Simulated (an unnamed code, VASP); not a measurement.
Al24H3NO36 in VASP and in the unnamed code

```
CELL_PARAMETERS angstrom
9.51800 0.00000 0.00000
-4.75900 8.24283 0.00000
0.00000 0.00000 21.50635
ATOMIC_POSITIONS crystal
Al 0.00000 0.00000 0.21692
Al 0.33522 0.16677 0.30300
Al 0.99819 0.99912 0.35770
Al 0.33333 0.16667 0.11625
Al 0.16667 0.33333 0.19418
Al 0.16687 0.33561 0.31604
Al 0.00000 0.50000 0.21692
Al 0.33462 0.66513 0.30542
Al 0.99925 0.50033 0.36091
Al 0.33333 0.66667 0.11625
Al 0.16667 0.83333 0.19418
Al 0.16640 0.83315 0.31761
Al 0.50000 0.00000 0.21692
Al 0.83264 0.16705 0.30565
Al 0.50066 0.00051 0.36070
Al 0.83333 0.16667 0.11625
Al 0.66667 0.33333 0.19418
Al 0.66459 0.33518 0.31721
Al 0.50000 0.50000 0.21692
Al 0.82976 0.66526 0.30478
Al 0.51051 0.51125 0.38436
Al 0.83333 0.66667 0.11625
Al 0.66667 0.83333 0.19418
Al 0.66479 0.83069 0.31697
O 0.15312 0.00000 0.15521
O 0.00000 0.15312 0.15521
O 0.34688 0.34688 0.15521
O 0.49371 0.17562 0.35895
O 0.32888 0.32409 0.35800
O 0.18116 0.00785 0.35812
O 0.01004 0.33479 0.25841
O 0.16538 0.17635 0.25846
O 0.32080 0.48668 0.25744
O 0.15312 0.50000 0.15521
O 0.00000 0.65312 0.15521
O 0.34688 0.84688 0.15521
O 0.49487 0.67311 0.35800
O 0.32492 0.81981 0.35882
O 0.17997 0.50446 0.35939
O 0.01103 0.83592 0.25879
O 0.16464 0.67584 0.25860
O 0.32345 0.98810 0.25802
O 0.65312 0.00000 0.15521
O 0.50000 0.15312 0.15521
O 0.84688 0.34688 0.15521
O 0.99766 0.17746 0.35889
O 0.82306 0.32007 0.35887
O 0.68069 0.00438 0.35887
O 0.51093 0.33270 0.25688
O 0.66424 0.17534 0.25870
O 0.82349 0.48874 0.25811
O 0.65312 0.50000 0.15521
O 0.50000 0.65312 0.15521
O 0.84688 0.84688 0.15521
O 0.99419 0.67582 0.35883
O 0.82277 0.81831 0.35910
O 0.67761 0.50594 0.35742
O 0.51109 0.83526 0.25831
O 0.66672 0.67949 0.25641
O 0.82596 0.99042 0.25911
N 0.42404 0.41193 0.46210
H 0.32860 0.31275 0.41270
H 0.36783 0.45390 0.49058
H 0.48176 0.36699 0.48820
```

Alike in both runs: task single point; functional PBE; dispersion D3(BJ); k mesh 1 × 1 × 1; occupations gaussian, width 0.03 eV; no spin polarisation.

```csv
,VASP,unnamed code
version,VASP 6.6.1,unnamed code
potentials or method,"VASP PAW PBE potentials, release 64 (Al, O, N, H)","scalar-relativistic, plane waves, PAW"
plane-wave cutoff (eV),520,550
valence electrons in the cell,296,296
```

```csv
,VASP,unnamed code,unnamed code less VASP
rms of the force components (eV/Å),1.165,1.169,+0.0040
```

Run times:

- unnamed code: 3.2 s of wall time on 1 NVIDIA H100 GPU, with 4 threads of an AMD EPYC 7R13 (Zen 3).

Each run was timed once on a shared host, so it is rough. A time includes anything else that the run computed. The unnamed code was a development build. These times show the scale of the cost.
